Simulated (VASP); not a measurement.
A run of VASP 6.6.1 is set up as follows.

Contents of INCAR:

```
ALGO = Normal
EDIFF = 1E-6
ENCUT = 520
GGA = PE
ISIF = 2
ISMEAR = 0
LASPH = T
LCHARG = F
LREAL = F
LWAVE = F
NBANDS = 30
NELM = 100
PREC = Accurate
SIGMA = 0.1
```

KPOINTS

```
k-points
0
Gamma
  6 6 4
```

POSCAR

```
Ag2Cl3
1.0
    3.9831126509      0.0000000000      0.0000000000
   -1.9915563254      3.4494767419      0.0000000000
    0.0000000000      0.0000000000      9.1717842755
Ag Cl
2 3
Direct
    0.3333333333      0.6666666667      0.1831034424
    0.6666666667      0.3333333333      0.8168965576
    0.0000000000      0.0000000000      0.0000000000
    0.3333333333      0.6666666667      0.6908615303
    0.6666666667      0.3333333333      0.3091384697
```

Potentials or basis: VASP PAW PBE potentials, release 64 (Ag, Cl).

Run with:

```console
$ cat potpaw_PBE.64/Ag/POTCAR potpaw_PBE.64/Cl/POTCAR > POTCAR
$ mpirun -np 1 vasp_std > vasp.out
```

Q: Predict the band gap on the k mesh.

A: Zero (an odd number of electrons rules out a gap without spin polarisation).

Q: Predict the largest force.

A: 0.022 eV/Å.

Stress tensor (GPa, compression positive):
```
-0.10  0.00  0.00
 0.00 -0.10  0.00
 0.00  0.00 -0.02
```

Caveat: this functional lacks dispersion, which binds the layers, so the pressure and a relaxed spacing across them are unreliable; an odd number of electrons without spin polarisation forces a metal; a magnetic or distorted state may lie lower.

Time and hardware: the PBE single point behind this (5 atoms in its input) took 1.8 min of wall time on one MPI rank of Intel Xeon 8259CL. The host was shared with other jobs, which can slow a run.
